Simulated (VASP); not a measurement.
# CaPd (P1) in VASP: a series of runs, part 2 of 2

VASP 6.6.1.

## (5) Single point, LDA

This run uses another cell than the first one, of 21.57 Å³/atom.

File INCAR:

```
ALGO     = Normal         # electronic algorithm
EDIFF    = 1E-6           # SCF threshold, eV
ENCUT    = 520            # plane-wave cutoff, eV
GGA      = CA             # functional
ISIF     = 2              # what is computed and relaxed
ISMEAR   = 0              # smearing method
LASPH    = T              # aspherical terms in the spheres
LCHARG   = F              # write CHGCAR
LREAL    = F              # projectors in reciprocal space
LWAVE    = F              # write WAVECAR
NBANDS   = 17             # bands
NELM     = 60             # most SCF steps
PREC     = Accurate       # precision mode
SIGMA    = 0.1            # smearing width, eV
```

File KPOINTS:

```
k-points
0
Gamma
  6 6 6
```

File POSCAR:

```
CaPd
1.0
    3.5266000000     -0.0736600000     -0.0607900000
   -0.0736600000      3.5329100000      0.0003500000
   -0.0607900000      0.0003500000      3.4657800000
Ca Pd
1 1
Direct
    0.0102849256      0.9841763360      0.0334200931
    0.5180900000      0.5085300000      0.4908600000
```

Potentials or basis: VASP PAW LDA potentials, release 64 (Ca_sv, Pd).

Launch:

```
cat potpaw_LDA.64/Ca_sv/POTCAR potpaw_LDA.64/Pd/POTCAR > POTCAR
mpirun -np 1 vasp_std > vasp.out
```

OUTCAR:

```text
EDIFF = 1E-6
   ENCUT = 520
   GGA = CA
   ISIF = 2
   ISMEAR = 0
   LASPH = T
   LREAL = F
   NELM = 60
   PREC = Accurate

 ion  position               nearest neighbor table
   1  0.010  0.984  0.033-   2 2.88   2 2.93   2 2.95   2 2.98   2 3.07   2 3.17   2 3.17   2 3.18

   2  0.518  0.509  0.491-   1 2.88   1 2.93   1 2.95   1 2.98   1 3.07   1 3.17   1 3.17   1 3.18

  LATTYP: Found a triclinic cell.
 ALAT       =     3.5278929660
 B/A-ratio  =     1.0016397496
 C/A-ratio  =     0.9825448618
 COS(alpha) =     0.0005655504
 COS(beta)  =     0.0347616446
 COS(gamma) =     0.0417139859

  Lattice vectors:

 A1 = (   3.5266000000,  -0.0736600000,  -0.0607900000)
 A2 = (   0.0736600000,  -3.5329100000,  -0.0003500000)
 A3 = (   0.0607900000,  -0.0003500000,  -3.4657800000)

Analysis of symmetry for initial positions (statically):
=====================================================================
 Subroutine PRICEL returns:
 Original cell was already a primitive cell.

 Routine SETGRP: Setting up the symmetry group for a
 triclinic supercell.

 Subroutine GETGRP returns: Found  1 space group operations
 (whereof  1 operations were pure point group operations)
 out of a pool of  2 trial point group operations.

The static configuration has the point symmetry C_1 .

Analysis of symmetry for dynamics (positions and initial velocities):
=====================================================================
 Subroutine PRICEL returns:
 Original cell was already a primitive cell.

 Routine SETGRP: Setting up the symmetry group for a
 triclinic supercell.

 Subroutine GETGRP returns: Found  1 space group operations
 (whereof  1 operations were pure point group operations)
 out of a pool of  2 trial point group operations.

The dynamic configuration has the point symmetry C_1 .

[... 108 lines left out ...]
   PSTRESS=    0.0 pullay stress
   NELECT =      20.0000    total number of electrons
   NUPDOWN=      -1.0000    fix difference up-down
   EMIN   =  10.00;   EMAX   =-10.00  energy-range for DOS
   EFERMI =   0.00;   METHOD = LEGACY
   ISMEAR =     0;   SIGMA  =   0.10  broadening in eV -4-tet -1-fermi 0-gaus
   EFERMI_NEDOS =   21; number of points for ismear=-14 and -15
   IALGO  =     38    algorithm
   IMIX   =      4    mixing-type and parameters
     AMIX     =   0.40;   BMIX     =  1.00
     AMIX_MAG =   1.60;   BMIX_MAG =  1.00
  volume/ion in A,a.u.               =      21.57       145.59
  Fermi-wavevector in a.u.,A,eV,Ry     =   1.266957  2.394201 21.839788  1.605179
  Thomas-Fermi vector in A             =   2.400130
   LORBIT       =      0    0 simple, 1 ext, 2 COOP (PROOUT), +10 PAW based schemes
   GGA     = CA    functional components
   LHFCALC =     F    Hartree Fock is set to
   AEXX    =    0.0000 exact exchange contribution
   IVDW    =     0    specifies the selected vdW correction
   LEPSILON=     F    determine dielectric tensor
   LRPA    =     F    only Hartree local field effects (RPA)
 non-spin polarized calculation
 Gauss-broadening in eV      SIGMA  =   0.10
  energy-cutoff  :      520.00
  volume of cell :       43.15
 maximum number of plane-waves:      1180
 NGX is ok and might be reduce to    28
   NGX = 13   NGY = 13   NGZ = 13

 number of electron      20.0000001 magnetization

 Free energy of the ion-electron system (eV)
  ---------------------------------------------------
  ext. energy  EPLUGINS =         0.00000000
  ---------------------------------------------------
  free energy    TOTEN  =        -9.90417071 eV

  energy without entropy =       -9.89714098  energy(sigma->0) =       -9.90065584

 E-fermi :   4.9474     XC(G=0): -10.8354

 val. band max:        4.9449338416   @ k =  -0.1667   0.3333   0.5000
 cond. band min:       4.9499509811   @ k =   0.0000   0.3333   0.5000
 fundamental gap:      0.0050171395
 Fermi energy:         4.9474464479

 k-point     1 :       0.0000    0.0000    0.0000
  band No.  band energies     occupation
      1     -34.8383      2.00000
      2     -16.0788      2.00000
      3     -16.0718      2.00000
      4     -16.0614      2.00000
      5      -0.0668      2.00000
      6       1.8045      2.00000
[... 457 lines left out ...]
      4     -16.0482      2.00000
      5       2.0078      2.00000
      6       2.4121      2.00000
[... 9 lines left out ...]
     16      11.5309      0.00000
     17      15.7740      0.00000

 [... further k-points ...]
[... 5 lines left out ...]
  --------------------------------------------------------------------------------------
  -------------------------------------------------------------------------------------
  Total       -0.8845676     -0.9288923     -1.2515249      0.2900064     -0.0407339      0.1832910
  in kB      -32.8452335    -34.4910719    -46.4708733     10.7683451     -1.5125077      6.8058500
  external PRESSURE =     -37.9357262 kB  Pullay stress =       0.0000000 kB

 VOLUME and BASIS-vectors are now :
 -----------------------------------------------------------------------------
  energy-cutoff  :      520.00
  volume of cell :       43.15
      direct lattice vectors                 reciprocal lattice vectors
     3.526600000 -0.073660000 -0.060790000     0.283768589  0.005915988  0.004976722
    -0.073660000  3.532910000  0.000350000     0.005915988  0.283176120  0.000075170
    -0.060790000  0.000350000  3.465780000     0.004976722  0.000075170  0.288622621

 POSITION                                       TOTAL-FORCE (eV/Angst)
 -----------------------------------------------------------------------------------
     -0.03826      3.47626      0.11555         0.057366      0.203367     -0.303858
      1.75980      1.75860      1.66990        -0.057366     -0.203367      0.303858
 -----------------------------------------------------------------------------------
    total drift:                               -0.000159     -0.000092      0.000397

  FREE ENERGIE OF THE ION-ELECTRON SYSTEM (eV)
  ---------------------------------------------------
  free  energy   TOTEN  =        -9.9041707064 eV

  energy  without entropy=       -9.8971409763  energy(sigma->0) =       -9.90065584
```

stdout:

```text
POSCAR found type information on POSCAR CaPd
 POSCAR found :  2 types and       2 ions
 scaLAPACK will be used
 LDA part: xc-table for (Slater(with rela. corr.)+CA(PZ))
 , standard interpolation
 POSCAR, INCAR and KPOINTS ok, starting setup
 FFT: planning ... GRIDC
 FFT: planning ... GRID_SOFT
 FFT: planning ... GRID
 WAVECAR not read
 entering main loop
```

Wall time 56 s (1 thread of Intel Xeon Platinum 8259CL at 2.50GHz (Skylake/Cascade Lake), shared host); peak memory 0.2 GiB.

Results:

```yaml
Free_energy: -9.9042 eV
Pressure: -3.8 GPa
Largest_force: 0.370 eV/Å
Band_gap_on_the_k_mesh: zero (bands 10 and 11 overlap by 0.80 eV)
```

Forces on the atoms (eV/Å):
```
Ca   0.057  0.203 -0.304
Pd  -0.057 -0.203  0.304
```

Caveat: the cell stands under tension.

## (6) The runs side by side

```tsv
cell	gap on the mesh (eV)	pressure (GPa)	largest force (eV/Å)
a = 3.522, b = 3.528, c = 3.461 Å, angles 90.0, 92.0, 92.4°, 2 atoms, atomic positions A	none	-3.5	0.38
a = 3.528, b = 3.534, c = 3.466 Å, angles 90.0, 92.0, 92.4°, 2 atoms, atomic positions A	none	-3.8	0.37
a = 3.528, b = 3.534, c = 3.466 Å, angles 90.0, 92.0, 92.4°, 2 atoms, atomic positions B	none	-3.8	0.37
a = 3.528, b = 3.534, c = 3.466 Å, angles 90.0, 92.0, 92.4°, 2 atoms, atomic positions C	none	-3.8	0.37
```

Alike in all rows: task single point; level LDA; potentials or basis VASP PAW LDA potentials, release 64 (Ca_sv, Pd); no spin polarisation; k mesh 6 × 6 × 6; cutoff (eV) 520; smearing gaussian 0.1 eV.

Caveats: the cell stands under tension.

Total energies depend on the potentials used, so only differences within one code and one set of settings carry meaning.
